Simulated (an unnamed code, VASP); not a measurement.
Two plane-wave programs on BP

```
B P
1.0
     0.00000    2.20027    2.29611
     2.20027    0.00000    2.29611
     2.20027    2.20027    0.00000
B P
1 1
Cartesian
  0.0000 0.0000 0.0000
  1.1001 1.1001 1.1481
```

Change from the starting cell: epitaxial_xy strain -3.0%.

Alike in both runs: task single point; functional HSE06; k mesh 6 × 6 × 6; no spin polarisation.

|  | VASP | unnamed code |
| --- | --- | --- |
| version | VASP 6.6.1 | unnamed code |
| potentials or method | VASP PAW PBE potentials, release 64 (B, P) | plane waves, PAW |
| plane-wave cutoff (eV) | 520 | 420 |
| occupations | gaussian, width 0.01 eV | fixed |
| valence electrons in the cell | 8 | 8 |

VASP gave:

- gap on the k mesh at the Fermi level (eV): 1.64
- pressure (GPa): 7.0
- traceless stress, the component that is largest in VASP (GPa): -8.93

**Question.** What did the unnamed code give for the same quantities?

**Answer.** gap on the k mesh at the Fermi level (eV): 1.65; pressure (GPa): 7.7; traceless stress, the component that is largest in VASP (GPa): -8.90.

The unnamed code's warnings: stress exchange threshold loose, stress scf threshold loose.

Time and hardware:

|  | VASP | unnamed code |
| --- | --- | --- |
| wall time | not given | 25 s |
| run on | 1 core | 2 threads |
| processor | Intel Xeon Platinum 8259CL (Skylake/Cascade Lake) | AMD EPYC 7R13 (Zen 3) |
| GPUs | none | 1 NVIDIA H100 GPU |
| launch command | `mpirun -np 1 vasp_std > vasp.out` | not recorded |

Each run was timed once on a host shared with other jobs, which can slow it. A time includes anything else that the run computed. The unnamed code was a development build. These times show the scale of the cost.
